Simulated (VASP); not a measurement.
# Y4P (P-43m) in VASP: notebook

Runs on Y4P. Level: PBE. Tasks: single point.

Program: VASP 6.6.1. These are calculated values, not measurements. Logs are shortened: lines on timing, memory, paths and dates and some standing lists are left out, and cuts for length are marked.

## (1) The cell of the first run

It takes space group P-43m (No. 215, cubic). The conventional cell has a = 5.522 Å, b = 5.522 Å, c = 5.522 Å, α = 90.00°, β = 90.00°, γ = 90.00°. Within 3.4 Å of Y (site symmetry 3m) lie 1 P at 2.60 Å. Within 3.4 Å of P (site symmetry -43m) lie 4 Y at 2.60 Å.

## (2) Single point, PBE (atoms taken out)

Contents of INCAR:

```
SYSTEM = Y4P
PREC = Accurate ; ENCUT = 520
EDIFF = 1E-6 ; ISMEAR = 0
SIGMA = 0.1 ; LREAL = .False.
LASPH = .True. ; NELM = 60
ALGO = Normal ; ISIF = 2
LWAVE = .False. ; LCHARG = .False.
GGA = PE ; NBANDS = 32
```

Contents of KPOINTS:

```
Automatic mesh
0
Gamma
  4 4 4
  0 0 0
```

Contents of POSCAR:

```
Y4P
1.0
    5.5222544479      0.0000000000      0.0000000000
    0.0000000000      5.5222544479      0.0000000000
    0.0000000000      0.0000000000      5.5222544479
Y P
4 1
Direct
    0.2717235865      0.2717235865      0.2717235865
    0.7282764135      0.7282764135      0.2717235865
    0.7282764135      0.2717235865      0.7282764135
    0.2717235865      0.7282764135      0.7282764135
    0.0000000000      0.0000000000      0.0000000000
```

Potentials or basis: VASP PAW PBE potentials, release 64 (Y_sv, P).

On the command line:

```sh
cat potpaw_PBE.64/Y_sv/POTCAR potpaw_PBE.64/P/POTCAR > POTCAR
mpirun -np 1 vasp_std > vasp.out
```

OUTCAR:

```text
SYSTEM = Y4P
   PREC = Accurate
   ENCUT = 520
   EDIFF = 1E-6
   ISMEAR = 0
   LREAL = .False.
   LASPH = .True.
   NELM = 60
   ISIF = 2
   GGA = PE

 ion  position               nearest neighbor table
   1  0.272  0.272  0.272-   5 2.60   3 3.57   4 3.57   2 3.57   3 3.92   4 3.92   2 3.92   4 3.92
                             2 3.92   3 3.92   4 4.24   3 4.24   2 4.24
   2  0.728  0.728  0.272-   5 2.60   3 3.57   4 3.57   1 3.57   1 3.92   4 3.92   1 3.92   3 3.92
                             3 3.92   4 3.92   1 4.24   4 4.24   3 4.24
   3  0.728  0.272  0.728-   5 2.60   2 3.57   4 3.57   1 3.57   1 3.92   4 3.92   1 3.92   2 3.92
                             2 3.92   4 3.92   2 4.24   1 4.24   4 4.24
   4  0.272  0.728  0.728-   5 2.60   2 3.57   3 3.57   1 3.57   1 3.92   3 3.92   1 3.92   2 3.92
                             2 3.92   3 3.92   2 4.24   1 4.24   3 4.24
   5  0.000  0.000  0.000-   1 2.60   2 2.60   3 2.60   4 2.60

  LATTYP: Found a simple cubic cell.
 ALAT       =     5.5222544479

  Lattice vectors:

 A1 = (   5.5222544479,   0.0000000000,   0.0000000000)
 A2 = (   0.0000000000,   5.5222544479,   0.0000000000)
 A3 = (   0.0000000000,   0.0000000000,   5.5222544479)

Analysis of symmetry for initial positions (statically):
=====================================================================
 Subroutine PRICEL returns:
 Original cell was already a primitive cell.

 Routine SETGRP: Setting up the symmetry group for a
 simple cubic supercell.

 Subroutine GETGRP returns: Found 24 space group operations
 (whereof 24 operations were pure point group operations)
 out of a pool of 48 trial point group operations.

The static configuration has the point symmetry T_d .

Analysis of symmetry for dynamics (positions and initial velocities):
=====================================================================
 Subroutine PRICEL returns:
 Original cell was already a primitive cell.

 Routine SETGRP: Setting up the symmetry group for a
 simple cubic supercell.

 Subroutine GETGRP returns: Found 24 space group operations
 (whereof 24 operations were pure point group operations)
 out of a pool of 48 trial point group operations.

The dynamic configuration has the point symmetry T_d .

 Subroutine INISYM returns: Found 24 space group operations
 (whereof 24 operations are pure point group operations),
 and found     1 'primitive' translations

[... 86 lines left out ...]
   LREAL  =      F    real-space projection
   EDIFFG = 0.1E-04   stopping-criterion for IOM
   NSW    =      0    number of steps for IOM
   IBRION =     -1    ionic relax: 0-MD 1-quasi-New 2-CG
   NFREE  =      0    steps in history (QN), initial steepest desc. (CG)
   ISIF   =      2    stress and relaxation
   ISYM   =      2    0-nonsym 1-usesym 2-fastsym
   POTIM  = 0.5000    time-step for ionic-motion
   TEBEG  =    0.0;   TEEND  =   0.0 temperature during run
   PSTRESS=    0.0 pullay stress
   NELECT =      49.0000    total number of electrons
   NUPDOWN=      -1.0000    fix difference up-down
   EMIN   =  10.00;   EMAX   =-10.00  energy-range for DOS
   EFERMI =   0.00;   METHOD = LEGACY
   ISMEAR =     0;   SIGMA  =   0.10  broadening in eV -4-tet -1-fermi 0-gaus
   EFERMI_NEDOS =   21; number of points for ismear=-14 and -15
   IALGO  =     38    algorithm
   IMIX   =      4    mixing-type and parameters
     AMIX     =   0.40;   BMIX     =  1.00
     AMIX_MAG =   1.60;   BMIX_MAG =  1.00
  volume/ion in A,a.u.               =      33.68       227.29
  Fermi-wavevector in a.u.,A,eV,Ry     =   1.084819  2.050010 16.011762  1.176831
  Thomas-Fermi vector in A             =   2.220918
   LORBIT       =      0    0 simple, 1 ext, 2 COOP (PROOUT), +10 PAW based schemes
   GGA     = PE    functional components
   LHFCALC =     F    Hartree Fock is set to
   AEXX    =    0.0000 exact exchange contribution
   IVDW    =     0    specifies the selected vdW correction
   LEPSILON=     F    determine dielectric tensor
   LRPA    =     F    only Hartree local field effects (RPA)
 non-spin polarized calculation
 Gauss-broadening in eV      SIGMA  =   0.10
  energy-cutoff  :      520.00
  volume of cell :      168.40
 maximum number of plane-waves:      4632
 NGX is ok and might be reduce to    42

 number of electron      49.0000003 magnetization

 Free energy of the ion-electron system (eV)
  ---------------------------------------------------
  ext. energy  EPLUGINS =         0.00000000
  ---------------------------------------------------
  free energy    TOTEN  =       -31.58753252 eV

  energy without entropy =      -31.55081391  energy(sigma->0) =      -31.56917321

 E-fermi :   2.8789     XC(G=0):  -8.9549

 val. band max:        2.8603240365   @ k =   0.5000   0.2500   0.0000
 cond. band min:       2.9280002884   @ k =   0.5000   0.0000   0.0000
 fundamental gap:      0.0676762519
 Fermi energy:         2.8788773365

 k-point     1 :       0.0000    0.0000    0.0000
  band No.  band energies     occupation
      1     -40.1297      2.00000
      2     -40.0915      2.00000
      3     -40.0915      2.00000
      4     -40.0915      2.00000
      5     -20.2813      2.00000
      6     -20.2407      2.00000
[... 339 lines left out ...]
     31       4.4282      0.00000
     32       4.4282      0.00000

------------------------ aborting loop because EDIFF is reached ----------------------------------------

  FORCE on cell =-STRESS in cart. coord.  units (eV):
  Direction    XX          YY          ZZ          XY          YZ          ZX
  --------------------------------------------------------------------------------------
  -------------------------------------------------------------------------------------
  Total        0.2230023      0.2230023      0.2230023     -0.0000000     -0.0000000     -0.0000000
  in kB        2.1216346      2.1216346      2.1216346     -0.0000000     -0.0000000     -0.0000000
  external PRESSURE =       2.1216346 kB  Pullay stress =       0.0000000 kB

 VOLUME and BASIS-vectors are now :
 -----------------------------------------------------------------------------
  energy-cutoff  :      520.00
  volume of cell :      168.40
      direct lattice vectors                 reciprocal lattice vectors
     5.522254448  0.000000000  0.000000000     0.181085462  0.000000000  0.000000000
     0.000000000  5.522254448  0.000000000     0.000000000  0.181085462  0.000000000
     0.000000000  0.000000000  5.522254448     0.000000000  0.000000000  0.181085462

 POSITION                                       TOTAL-FORCE (eV/Angst)
 -----------------------------------------------------------------------------------
      1.50053      1.50053      1.50053         0.031836      0.031836      0.031836
      4.02173      4.02173      1.50053        -0.031836     -0.031836      0.031836
      4.02173      1.50053      4.02173        -0.031836      0.031836     -0.031836
      1.50053      4.02173      4.02173         0.031836     -0.031836     -0.031836
      0.00000      0.00000      0.00000         0.000000     -0.000000      0.000000
 -----------------------------------------------------------------------------------
    total drift:                               -0.000000     -0.000000      0.000000

  FREE ENERGIE OF THE ION-ELECTRON SYSTEM (eV)
  ---------------------------------------------------
  free  energy   TOTEN  =       -31.5875325163 eV

  energy  without entropy=      -31.5508139099  energy(sigma->0) =      -31.56917321
```

stdout:

```text
POSCAR found type information on POSCAR Y P
 POSCAR found :  2 types and       5 ions
 scaLAPACK will be used
 LDA part: xc-table for (Slater+PW92), standard interpolation
 POSCAR, INCAR and KPOINTS ok, starting setup
 FFT: planning ... GRIDC
 FFT: planning ... GRID_SOFT
 FFT: planning ... GRID
 WAVECAR not read
 entering main loop
```

Run time: 64 s. Hardware: 1 thread of Intel Xeon 8481C, shared host; peak memory 0.27 GiB.

What came out:

* Free energy: -31.5875 eV
* Pressure: 0.2 GPa
* Largest force: 0.055 eV/Å
* Band gap on the k mesh: zero (an odd number of electrons rules out a gap without spin polarisation)

Forces on the atoms (eV/Å):
```
Y    0.032  0.032  0.032
Y   -0.032 -0.032  0.032
Y   -0.032  0.032 -0.032
Y    0.032 -0.032 -0.032
P    0.000  0.000  0.000
```

Levels at points of the mesh, in eV from the Fermi level:
| k point | band 20 | band 21 | band 22 | band 23 | band 24 | band 25 | band 26 | band 27 | band 28 | band 29 |
| --- | --- | --- | --- | --- | --- | --- | --- | --- | --- | --- |
| (0.00, 0.00, 0.00) | -3.05 | -3.05 | -0.55 | -0.55 | -0.08 | -0.05 | -0.05 | -0.05 | 0.89 | 0.89 |
| (0.50, 0.00, 0.00) | -2.66 | -1.73 | -1.18 | -0.20 | -0.07 | -0.07 | 0.05 | 0.09 | 0.33 | 0.70 |
| (0.50, 0.50, 0.00) | -2.90 | -1.75 | -0.79 | -0.79 | -0.54 | 0.14 | 0.35 | 0.81 | 0.81 | 0.98 |
| (0.50, 0.50, 0.50) | -3.11 | -1.16 | -1.16 | -1.16 | -0.85 | 0.72 | 0.72 | 0.72 | 1.13 | 1.13 |

Caveat: the cell differs from its parent crystal (atoms taken out).

## (3) Single point, PBE (atoms taken out)

Contents of INCAR:

```
ALGO     = Normal         # electronic algorithm
EDIFF    = 1E-6           # SCF threshold, eV
ENCUT    = 520            # plane-wave cutoff, eV
GGA      = PE             # functional
ISIF     = 2              # what is computed and relaxed
ISMEAR   = 0              # smearing method
LASPH    = T              # aspherical terms in the spheres
LCHARG   = T              # write CHGCAR
LELF     = T              # ELF
LREAL    = F              # projectors in reciprocal space
LVHAR    = T            
LWAVE    = F              # write WAVECAR
NBANDS   = 32             # bands
NELM     = 80             # most SCF steps
PREC     = Accurate       # precision mode
SIGMA    = 0.1            # smearing width, eV
```

Contents of KPOINTS:

```
k-points
0
Gamma
  4 4 4
```

Contents of POSCAR:

```
Y4P
1.0
    5.8846391800      0.0000000000      0.0000000000
    0.0000000000      5.8846391800      0.0000000000
    0.0000000000      0.0000000000      5.8846391800
Y P
4 1
Direct
    0.2500000000      0.2500000000      0.2500000000
    0.7500000000      0.7500000000      0.2500000000
    0.7500000000      0.2500000000      0.7500000000
    0.2500000000      0.7500000000      0.7500000000
    0.0000000000      0.0000000000      0.0000000000
```

Potentials or basis: VASP PAW PBE potentials, release 64 (Y_sv, P).

On the command line:

```sh
cat potpaw_PBE.64/Y_sv/POTCAR potpaw_PBE.64/P/POTCAR > POTCAR
mpirun -np 1 vasp_std > vasp.out
```

Wall time 95 s (1 thread of Intel Xeon 8481C, shared host); peak memory 0.35 GiB.

It converged, with:

```yaml
Free_energy: -30.6310 eV
Pressure: -2.6 GPa
Band_gap_on_the_k_mesh: zero (an odd number of electrons rules out a gap without spin polarisation)
```

Levels at points of the mesh, in eV from the Fermi level:
```
           k point  band 20  band 21  band 22  band 23  band 24  band 25  band 26  band 27  band 28  band 29
(0.00, 0.00, 0.00)    -3.06    -3.06    -0.43    -0.43    -0.08    -0.08    -0.08     0.17     0.75     0.75
(0.50, 0.00, 0.00)    -2.83    -1.86    -1.31    -0.10     0.02     0.04     0.04     0.13     0.21     0.92
(0.50, 0.50, 0.00)    -2.93    -1.63    -0.89    -0.89    -0.67     0.22     0.41     0.47     0.47     0.95
(0.50, 0.50, 0.50)    -3.10    -1.09    -1.09    -1.09    -0.75     0.27     0.27     0.27     0.87     0.87
```

Caveat: the cell differs from its parent crystal (atoms taken out).

## (4) Single point, PBE (atoms taken out)

Contents of INCAR:

```
ALGO = Normal
EDIFF = 1E-6
ENCUT = 520
GGA = PE
ISIF = 2
ISMEAR = 0
LASPH = T
LCHARG = F
LREAL = F
LWAVE = F
NBANDS = 32
NELM = 100
PREC = Accurate
SIGMA = 0.1
```

Contents of KPOINTS:

```
k-points
0
Gamma
  8 8 8
```

Contents of POSCAR:

```
Y4P
1.0
    5.5394119769      0.0000000000      0.0000000000
    0.0000000000      5.5394119769      0.0000000000
    0.0000000000      0.0000000000      5.5394119769
Y P
4 1
Direct
    0.2715142245      0.2715142245      0.2715142245
    0.7284857755      0.7284857755      0.2715142245
    0.7284857755      0.2715142245      0.7284857755
    0.2715142245      0.7284857755      0.7284857755
    0.0000000000      0.0000000000      0.0000000000
```

Potentials or basis: VASP PAW PBE potentials, release 64 (Y_sv, P).

On the command line:

```sh
cat potpaw_PBE.64/Y_sv/POTCAR potpaw_PBE.64/P/POTCAR > POTCAR
mpirun -np 1 vasp_std > vasp.out
```

OUTCAR:

```text
EDIFF = 1E-6
   ENCUT = 520
   GGA = PE
   ISIF = 2
   ISMEAR = 0
   LASPH = T
   LREAL = F
   NELM = 100
   PREC = Accurate

 ion  position               nearest neighbor table
   1  0.272  0.272  0.272-   5 2.61   3 3.58   4 3.58   2 3.58   3 3.93   4 3.93   2 3.93   4 3.93
                             2 3.93   3 3.93   4 4.25   3 4.25   2 4.25
   2  0.728  0.728  0.272-   5 2.61   3 3.58   4 3.58   1 3.58   1 3.93   4 3.93   1 3.93   3 3.93
                             3 3.93   4 3.93   1 4.25   4 4.25   3 4.25
   3  0.728  0.272  0.728-   5 2.61   2 3.58   4 3.58   1 3.58   1 3.93   4 3.93   1 3.93   2 3.93
                             2 3.93   4 3.93   2 4.25   1 4.25   4 4.25
   4  0.272  0.728  0.728-   5 2.61   2 3.58   3 3.58   1 3.58   1 3.93   3 3.93   1 3.93   2 3.93
                             2 3.93   3 3.93   2 4.25   1 4.25   3 4.25
   5  0.000  0.000  0.000-   1 2.61   2 2.61   3 2.61   4 2.61

  LATTYP: Found a simple cubic cell.
 ALAT       =     5.5394119769

  Lattice vectors:

 A1 = (   5.5394119769,   0.0000000000,   0.0000000000)
 A2 = (   0.0000000000,   5.5394119769,   0.0000000000)
 A3 = (   0.0000000000,   0.0000000000,   5.5394119769)

Analysis of symmetry for initial positions (statically):
=====================================================================
 Subroutine PRICEL returns:
[... 178 lines left out ...]
 E-fermi :   2.8865     XC(G=0):  -8.9206

 val. band max:        2.8854777306   @ k =   0.2500   0.2500   0.1250
 cond. band min:       2.8868896079   @ k =   0.1250   0.1250   0.0000
 fundamental gap:      0.0014118773
 Fermi energy:         2.8864625121

 k-point     1 :       0.0000    0.0000    0.0000
  band No.  band energies     occupation
      1     -40.2067      2.00000
      2     -40.1703      2.00000
      3     -40.1703      2.00000
      4     -40.1703      2.00000
      5     -20.3469      2.00000
      6     -20.3108      2.00000
[... 829 lines left out ...]
     31       4.5269      0.00000
     32       4.6640      0.00000

 [... further k-points ...]
[... 5 lines left out ...]
  --------------------------------------------------------------------------------------
  -------------------------------------------------------------------------------------
  Total       -0.0952042     -0.0952042     -0.0952042     -0.0000000      0.0000000      0.0000000
  in kB       -0.8973783     -0.8973783     -0.8973783     -0.0000000      0.0000000      0.0000000
  external PRESSURE =      -0.8973783 kB  Pullay stress =       0.0000000 kB

 VOLUME and BASIS-vectors are now :
 -----------------------------------------------------------------------------
  energy-cutoff  :      520.00
  volume of cell :      169.98
      direct lattice vectors                 reciprocal lattice vectors
     5.539411977  0.000000000  0.000000000     0.180524576  0.000000000  0.000000000
     0.000000000  5.539411977  0.000000000     0.000000000  0.180524576  0.000000000
     0.000000000  0.000000000  5.539411977     0.000000000  0.000000000  0.180524576

 POSITION                                       TOTAL-FORCE (eV/Angst)
 -----------------------------------------------------------------------------------
      1.50403      1.50403      1.50403        -0.005182     -0.005182     -0.005182
      4.03538      4.03538      1.50403         0.005182      0.005182     -0.005182
      4.03538      1.50403      4.03538         0.005182     -0.005182      0.005182
      1.50403      4.03538      4.03538        -0.005182      0.005182      0.005182
      0.00000      0.00000      0.00000         0.000000     -0.000000     -0.000000
 -----------------------------------------------------------------------------------
    total drift:                               -0.000000     -0.000000     -0.000000

  FREE ENERGIE OF THE ION-ELECTRON SYSTEM (eV)
  ---------------------------------------------------
  free  energy   TOTEN  =       -31.5892433577 eV

  energy  without entropy=      -31.5482676275  energy(sigma->0) =      -31.56875549
```

Wall time 3.1 min (1 thread of Intel Xeon 8481C, shared host); peak memory 0.36 GiB.

What came out:

```
Free energy            : -31.5892 eV
Pressure               : -0.1 GPa
Largest force          : 0.009 eV/Å
Band gap on the k mesh : zero (an odd number of electrons rules out a gap without spin polarisation)
```

Forces on the atoms (eV/Å):
```
Y   -0.005 -0.005 -0.005
Y    0.005  0.005 -0.005
Y    0.005 -0.005  0.005
Y   -0.005  0.005  0.005
P    0.000  0.000  0.000
```

Levels at points of the mesh, in eV from the Fermi level:
```tsv
k point	band 20	band 21	band 22	band 23	band 24	band 25	band 26	band 27	band 28	band 29
(0.00, 0.00, 0.00)	-3.09	-3.09	-0.59	-0.59	-0.14	-0.10	-0.10	-0.10	0.83	0.83
(0.50, 0.00, 0.00)	-2.70	-1.78	-1.23	-0.26	-0.12	-0.12	0.00	0.03	0.28	0.66
(0.50, 0.50, 0.00)	-2.95	-1.81	-0.84	-0.84	-0.59	0.09	0.30	0.75	0.75	0.92
(0.50, 0.50, 0.50)	-3.15	-1.21	-1.21	-1.21	-0.92	0.65	0.65	0.65	1.07	1.07
```

Caveat: the cell differs from its parent crystal (atoms taken out).

## (5) Summary

```tsv
cell	k mesh	gap on the mesh (eV)	pressure (GPa)	largest force (eV/Å)
a = 5.522 Å, 5 atoms, atomic positions A	4 × 4 × 4	none	0.2	0.06
a = 5.885 Å, 5 atoms, atomic positions B	4 × 4 × 4	none	-2.6	-
a = 5.539 Å, 5 atoms, atomic positions C	8 × 8 × 8	none	-0.1	0.01
```

Alike in all rows: task single point; level PBE; potentials or basis VASP PAW PBE potentials, release 64 (Y_sv, P); no spin polarisation; cutoff (eV) 520; smearing gaussian 0.1 eV.

Total energies depend on the potentials used, so only differences within one code and one set of settings carry meaning.

The gap in the log of VASP goes by the Fermi energy; the results here count the filled bands.